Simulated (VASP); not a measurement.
# GeSO in VASP: further runs

GeSO is run at these levels: r2SCAN; tasks: single point.

Everything below comes from runs of VASP 6.6.1. Logs are shortened: lines on timing, memory, paths and dates and some standing lists are left out, and cuts for length are marked.

## Step 1: The cell of the first run

The cell holds a slab with vacuum, 3 atoms: a = 3.221 Å, b = 3.221 Å, c = 28.653 Å, α = 90.00°, β = 90.00°, γ = 120.00°.

## Step 2: Single point, r2SCAN (strain +2.0%)

The input, POSCAR:

```
GeSO
1.0
    3.2212982950      0.0000000000      0.0000000000
   -1.6106491475      2.7897261567      0.0000000000
    0.0000000000      0.0000000000     28.6526853976
Ge O S
1 1 1
Direct
    0.0000000000      0.0000000000      0.3200102158
    0.3333333333      0.6666666667      0.3509595110
    0.6666666667      0.3333333333      0.2713503254
```

The input, INCAR.step1:

```
PREC = Accurate ; ENCUT = 520
ISMEAR = 0 ; SIGMA = 0.01
LREAL = False ; LASPH = True
NELM = 80 ; LDIPOL = True
IDIPOL = 3 ; DIPOL = 0.5 0.5 0.314
NBANDS = 20 ; GGA = PE
ALGO = Normal ; EDIFF = 1E-4
LWAVE = True ; LCHARG = False
```

The input, INCAR.step2:

```
PREC = Accurate ; ENCUT = 520
EDIFF = 1E-6 ; ISMEAR = 0
SIGMA = 0.01 ; LREAL = False
LASPH = True ; NELM = 80
ALGO = Normal ; ISIF = 2
LWAVE = False ; LCHARG = False
LDIPOL = True ; IDIPOL = 3
DIPOL = 0.5 0.5 0.314 ; METAGGA = R2SCAN
LMIXTAU = True ; NBANDS = 20
ISTART = 1
```

The input, KPOINTS:

```
regular mesh
0
Gamma
  12 12 1
```

Potentials or basis: VASP PAW PBE potentials, release 64 (Ge_d, O, S).

Run with:

```console
cat potpaw_PBE.64/Ge_d/POTCAR potpaw_PBE.64/O/POTCAR potpaw_PBE.64/S/POTCAR > POTCAR
cp INCAR.step1 INCAR
mpirun -np 1 vasp_std > vasp.out
cp INCAR.step2 INCAR
mpirun -np 1 vasp_std > vasp.out
```

OUTCAR:

```text
PREC = Accurate
   ENCUT = 520
   EDIFF = 1E-6
   ISMEAR = 0
   LREAL = False
   LASPH = True
   NELM = 80
   ISIF = 2
   METAGGA = R2SCAN
   ISTART = 1

 ion  position               nearest neighbor table
   1  0.000  0.000  0.320-   2 2.06   2 2.06   2 2.06   3 2.32   3 2.32   3 2.32
   2  0.333  0.667  0.351-   1 2.06   1 2.06   1 2.06
   3  0.667  0.333  0.271-   1 2.32   1 2.32   1 2.32

  LATTYP: Found a hexagonal cell.
 ALAT       =     3.2212982950
 C/A-ratio  =     8.8947631587

  Lattice vectors:

 A1 = (   3.2212982950,   0.0000000000,   0.0000000000)
 A2 = (  -1.6106491475,   2.7897261567,   0.0000000000)
 A3 = (   0.0000000000,   0.0000000000,  28.6526853976)

Analysis of symmetry for initial positions (statically):
=====================================================================
 Subroutine PRICEL returns:
 Original cell was already a primitive cell.

 Routine SETGRP: Setting up the symmetry group for a
 hexagonal supercell.

 Subroutine GETGRP returns: Found  6 space group operations
 (whereof  6 operations were pure point group operations)
 out of a pool of 24 trial point group operations.

The static configuration has the point symmetry C_3v.

Analysis of symmetry for dynamics (positions and initial velocities):
=====================================================================
 Subroutine PRICEL returns:
 Original cell was already a primitive cell.

 Routine SETGRP: Setting up the symmetry group for a
 hexagonal supercell.

 Subroutine GETGRP returns: Found  6 space group operations
 (whereof  6 operations were pure point group operations)
 out of a pool of 24 trial point group operations.

The dynamic configuration has the point symmetry C_3v.

 Subroutine INISYM returns: Found  6 space group operations
 (whereof  6 operations are pure point group operations),
 and found     1 'primitive' translations

----------------------------------------------------------------------------------------

                                     Primitive cell

  volume of cell :     257.4885

  direct lattice vectors                    reciprocal lattice vectors
     3.221298295  0.000000000  0.000000000     0.310433840  0.179229061  0.000000000
    -1.610649147  2.789726157  0.000000000     0.000000000  0.358458122  0.000000000
     0.000000000  0.000000000 28.652685398     0.000000000  0.000000000  0.034900743

  length of vectors
     3.221298295  3.221298295 28.652685398     0.358458122  0.358458122  0.034900743

  position of ions in fractional coordinates (direct lattice)
     0.000000000  0.000000000  0.320010216
     0.333333333  0.666666667  0.350959511
     0.666666667  0.333333333  0.271350325

  ion indices of the primitive-cell ions
   primitive index   ion index
                 1           1
                 2           2
                 3           3

----------------------------------------------------------------------------------------

 KPOINTS: regular mesh

Automatic generation of k-mesh.
 Grid dimensions read from file:
 generate k-points for:   12   12    1

 Generating k-lattice:

  Cartesian coordinates                     Fractional coordinates (reciprocal lattice)
     0.025869487  0.014935755  0.000000000     0.083333333  0.000000000  0.000000000
     0.000000000  0.029871510  0.000000000     0.000000000  0.083333333  0.000000000
     0.000000000  0.000000000  0.034900743     0.000000000  0.000000000  1.000000000

  Length of vectors
     0.029871510  0.029871510  0.034900743

  Shift w.r.t. Gamma in fractional coordinates (k-lattice)
     0.000000000  0.000000000  0.000000000

 Subroutine IBZKPT returns following result:
 ===========================================

 Found     19 irreducible k-points:

 Following reciprocal coordinates:
            Coordinates               Weight
  0.000000  0.000000  0.000000      1.000000
  0.083333  0.000000  0.000000      6.000000
  0.166667  0.000000  0.000000      6.000000
  0.250000 -0.000000  0.000000      6.000000
  0.333333 -0.000000  0.000000      6.000000
  0.416667 -0.000000  0.000000      6.000000
[... 11 lines left out ...]
  0.333333  0.250000  0.000000     12.000000
  0.333333  0.333333  0.000000      2.000000
   k-points           NKPTS =     19   k-points in BZ     NKDIM =     19   number of bands    NBANDS=     20
   number of dos      NEDOS =    301   number of ions     NIONS =      3
   total plane-waves  NPLWV = 124416
   dimension x,y,z NGX =    24 NGY =   24 NGZ =  216
   dimension x,y,z NGXF=    48 NGYF=   48 NGZF=  432
   ions per type =               1   1   1
   NGX,Y,Z   is equivalent  to a cutoff of  12.39, 12.39, 12.53 a.u.
   NGXF,Y,Z  is equivalent  to a cutoff of  24.77, 24.77, 25.07 a.u.
 SYSTEM =  unknown system
   PREC   = accura    normal or accurate (medium, high low for compatibility)
   ISTART =      1    job   : 0-new  1-cont  2-samecut
   ICHARG =      0    charge: 1-file 2-atom 10-const
   ISPIN  =      1    spin polarized calculation?
   LNONCOLLINEAR =      F non collinear calculations
   LSORBIT =      F    spin-orbit coupling
   LASPH  =      T    aspherical Exc in radial PAW
   ENCUT  =  520.0 eV  38.22 Ry    6.18 a.u.   5.99  5.99 53.28*2*pi/ulx,y,z
   NELM   =     80;   NELMIN=  2; NELMDL=  0     # of ELM steps
   EDIFF  = 0.1E-05   stopping-criterion for ELM
   LREAL  =      F    real-space projection
   EDIFFG = 0.1E-04   stopping-criterion for IOM
   NSW    =      0    number of steps for IOM
   IBRION =     -1    ionic relax: 0-MD 1-quasi-New 2-CG
   NFREE  =      0    steps in history (QN), initial steepest desc. (CG)
   ISIF   =      2    stress and relaxation
   ISYM   =      2    0-nonsym 1-usesym 2-fastsym
   POTIM  = 0.5000    time-step for ionic-motion
   TEBEG  =    0.0;   TEEND  =   0.0 temperature during run
   PSTRESS=    0.0 pullay stress
   NELECT =      26.0000    total number of electrons
   NUPDOWN=      -1.0000    fix difference up-down
   EMIN   =  10.00;   EMAX   =-10.00  energy-range for DOS
   EFERMI =   0.00;   METHOD = LEGACY
   ISMEAR =     0;   SIGMA  =   0.01  broadening in eV -4-tet -1-fermi 0-gaus
   EFERMI_NEDOS =   21; number of points for ismear=-14 and -15
   IALGO  =     38    algorithm
   IMIX   =      4    mixing-type and parameters
     AMIX     =   0.40;   BMIX     =  1.00
     AMIX_MAG =   1.60;   BMIX_MAG =  1.00
  volume/ion in A,a.u.               =      85.83       579.21
  Fermi-wavevector in a.u.,A,eV,Ry     =   0.762336  1.440607  7.907118  0.581157
  Thomas-Fermi vector in A             =   1.861775
   LORBIT       =      0    0 simple, 1 ext, 2 COOP (PROOUT), +10 PAW based schemes
   METAGGA = R2SCAN    functional components
   LHFCALC =     F    Hartree Fock is set to
   AEXX    =    0.0000 exact exchange contribution
   IVDW    =     0    specifies the selected vdW correction
   LEPSILON=     F    determine dielectric tensor
   LRPA    =     F    only Hartree local field effects (RPA)
 non-spin polarized calculation
 Gauss-broadening in eV      SIGMA  =   0.01
  energy-cutoff  :      520.00
  volume of cell :      257.49
 maximum number of plane-waves:      6996
 NGX is ok and might be reduce to    24
   NGX = 11   NGY = 11   NGZ =107

 number of electron      26.0000010 magnetization

 dipolmoment           0.000000      0.000000      0.036565 electrons x Angstroem

 Free energy of the ion-electron system (eV)
  ---------------------------------------------------
  ext. energy  EPLUGINS =         0.00000000
  ---------------------------------------------------
  free energy    TOTEN  =       -29.75901898 eV

  energy without entropy =      -29.75901898  energy(sigma->0) =      -29.75901898

 E-fermi :  -4.6340     XC(G=0):  -2.1778

 val. band max:       -4.6775722269   @ k =   0.0000   0.0000   0.0000
 cond. band min:      -3.5051293323   @ k =   0.0000   0.0000   0.0000
 fundamental gap:      1.1724428946
 Fermi energy:        -4.6339660986

 k-point     1 :       0.0000    0.0000    0.0000
  band No.  band energies     occupation
      1     -30.3469      2.00000
      2     -30.3469      2.00000
      3     -30.3427      2.00000
      4     -30.2863      2.00000
      5     -30.2863      2.00000
      6     -24.7765      2.00000
[... 12 lines left out ...]
     19       2.0731      0.00000
     20       2.3505      0.00000

 k-point     2 :       0.0833    0.0000    0.0000
  band No.  band energies     occupation
      1     -30.3569      2.00000
      2     -30.3450      2.00000
      3     -30.3362      2.00000
      4     -30.2874      2.00000
      5     -30.2850      2.00000
      6     -24.7157      2.00000
[... 12 lines left out ...]
     19       2.3403      0.00000
     20       2.5504      0.00000

 k-point     3 :       0.1667    0.0000    0.0000
  band No.  band energies     occupation
      1     -30.3766      2.00000
      2     -30.3406      2.00000
      3     -30.3267      2.00000
      4     -30.2901      2.00000
      5     -30.2806      2.00000
      6     -24.5432      2.00000
[... 12 lines left out ...]
     19       2.8812      0.00000
     20       3.0379      0.00000

 k-point     4 :       0.2500   -0.0000    0.0000
  band No.  band energies     occupation
      1     -30.4020      2.00000
      2     -30.3366      2.00000
      3     -30.3176      2.00000
      4     -30.2914      2.00000
      5     -30.2725      2.00000
      6     -24.2904      2.00000
[... 314 lines left out ...]
 k-point    18 :       0.3333    0.2500    0.0000
  band No.  band energies     occupation
      1     -30.4254      2.00000
      2     -30.3613      2.00000
      3     -30.2972      2.00000
      4     -30.2851      2.00000
      5     -30.2670      2.00000
      6     -23.6006      2.00000
[... 12 lines left out ...]
     19       6.5303      0.00000
     20       6.7329      0.00000

 k-point    19 :       0.3333    0.3333    0.0000
  band No.  band energies     occupation
      1     -30.4202      2.00000
      2     -30.3682      2.00000
      3     -30.2911      2.00000
      4     -30.2841      2.00000
      5     -30.2736      2.00000
      6     -23.5582      2.00000
[... 12 lines left out ...]
     19       7.1510      0.00000
     20       7.2797      0.00000

------------------------ aborting loop because EDIFF is reached ----------------------------------------

 vacuum level on the upper side and lower side of the slab       (xc-potential included)         0.345        -0.379

  FORCE on cell =-STRESS in cart. coord.  units (eV):
  Direction    XX          YY          ZZ          XY          YZ          ZX
  --------------------------------------------------------------------------------------
  -------------------------------------------------------------------------------------
  Total       -1.4994832     -1.4994832     -0.0225966      0.0000000     -0.0000000      0.0000000
  in kB       -9.3302729     -9.3302729     -0.1406037      0.0000000     -0.0000000      0.0000000
  external PRESSURE =      -6.2670498 kB  Pullay stress =       0.0000000 kB

 VOLUME and BASIS-vectors are now :
 -----------------------------------------------------------------------------
  energy-cutoff  :      520.00
  volume of cell :      257.49
      direct lattice vectors                 reciprocal lattice vectors
     3.221298295  0.000000000  0.000000000     0.310433840  0.179229061  0.000000000
    -1.610649147  2.789726157  0.000000000     0.000000000  0.358458122  0.000000000
     0.000000000  0.000000000 28.652685398     0.000000000  0.000000000  0.034900743

 POSITION                                       TOTAL-FORCE (eV/Angst)
 -----------------------------------------------------------------------------------
      0.00000      0.00000      9.16915         0.000000     -0.000000     -0.022028
     -0.00000      1.85982     10.05593        -0.000000      0.000000      0.028450
      1.61065      0.92991      7.77492        -0.000000      0.000000     -0.006423
 -----------------------------------------------------------------------------------
    total drift:                                0.000001     -0.000001      0.016312

  FREE ENERGIE OF THE ION-ELECTRON SYSTEM (eV)
  ---------------------------------------------------
  free  energy   TOTEN  =       -29.7590189835 eV

  energy  without entropy=      -29.7590189835  energy(sigma->0) =      -29.75901898

 vacuum level on the upper side and lower side of the slab         2.304         1.567
```

Wall time 4.5 min (1 thread of Intel Xeon 6975P-C (Granite Rapids), shared host); peak memory 0.43 GiB.

What came out:

```
Free energy            : -29.7590 eV
Largest force          : 0.028 eV/Å
Band gap on the k mesh : 1.17 eV
```

Forces on the atoms (eV/Å):
```
Ge   0.000  0.000 -0.022
O    0.000  0.000  0.028
S    0.000  0.000 -0.006
```

Levels at points of the mesh, in eV from the valence-band top:
```
           k point  band 10  band 11  band 12  band 13  band 14  band 15  band 16  band 17
(0.00, 0.00, 0.00)    -3.18    -1.82     0.00     0.00     1.17     5.57     6.25     6.65
(0.50, 0.00, 0.00)    -4.51    -2.92    -1.50    -0.94     1.54     5.73     7.53     8.37
```

Caveat: the cell differs from its parent crystal (strain +2.0%); the PAW data sets were made with another functional, which shifts forces and pressure a little.

## Step 3: Single point, r2SCAN (strain +5.0%)

The input, POSCAR:

```
GeSO
1.0
    3.3160423625      0.0000000000      0.0000000000
   -1.6580211813      2.8717769260      0.0000000000
    0.0000000000      0.0000000000     28.6526853976
Ge O S
1 1 1
Direct
    0.0000000000      0.0000000000      0.3200057859
    0.3333333333      0.6666666667      0.3498149897
    0.6666666667      0.3333333333      0.2724992765
```

The input, INCAR.step1:

```
SYSTEM = GeSO
ALGO = Normal
DIPOL = 0.5 0.5 0.314
EDIFF = 1E-4
ENCUT = 520
GGA = PE
IDIPOL = 3
ISMEAR = 0
LASPH = .TRUE.
LCHARG = .FALSE.
LDIPOL = .TRUE.
LREAL = .FALSE.
LWAVE = .TRUE.
NBANDS = 20
NELM = 80
PREC = Accurate
SIGMA = 0.01
```

The input, INCAR.step2:

```
SYSTEM = GeSO
ALGO = Normal
DIPOL = 0.5 0.5 0.314
EDIFF = 1E-7
ENCUT = 520
IDIPOL = 3
ISIF = 2
ISMEAR = 0
ISTART = 1
LASPH = .TRUE.
LCHARG = .FALSE.
LDIPOL = .TRUE.
LMIXTAU = .TRUE.
LREAL = .FALSE.
LWAVE = .FALSE.
METAGGA = R2SCAN
NBANDS = 20
NELM = 80
PREC = Accurate
SIGMA = 0.01
```

The input, KPOINTS:

```
k-points
0
G
  12 12 1
  0 0 0
```

Potentials or basis: VASP PAW PBE potentials, release 64 (Ge_d, O, S).

Run with:

```console
cat potpaw_PBE.64/Ge_d/POTCAR potpaw_PBE.64/O/POTCAR potpaw_PBE.64/S/POTCAR > POTCAR
cp INCAR.step1 INCAR
mpirun -np 1 vasp_std > vasp.out
cp INCAR.step2 INCAR
mpirun -np 1 vasp_std > vasp.out
```

It took 7.8 min on 1 thread of Intel Xeon 6975P-C (Granite Rapids), shared host; peak memory 0.49 GiB.

It converged, with:

```
Free energy            : -29.6148 eV
Largest force          : 0.016 eV/Å
Band gap on the k mesh : 1.36 eV
```

Forces on the atoms (eV/Å):
```
Ge   0.000  0.000 -0.016
O    0.000  0.000  0.011
S    0.000  0.000  0.005
```

Levels at points of the mesh, in eV from the valence-band top:
```
           k point  band 9  band 10  band 11  band 12  band 13  band 14  band 15  band 16  band 17  band 18
(0.00, 0.00, 0.00)   -2.65    -2.65    -1.22     0.00     0.00     1.36     5.25     6.69     6.78     6.78
(0.50, 0.00, 0.00)   -5.40    -4.01    -2.20    -0.97    -0.63     1.86     5.85     7.99     8.85     8.87
```

Caveat: the cell differs from its parent crystal (strain +5.0%); the PAW data sets were made with another functional, which shifts forces and pressure a little.
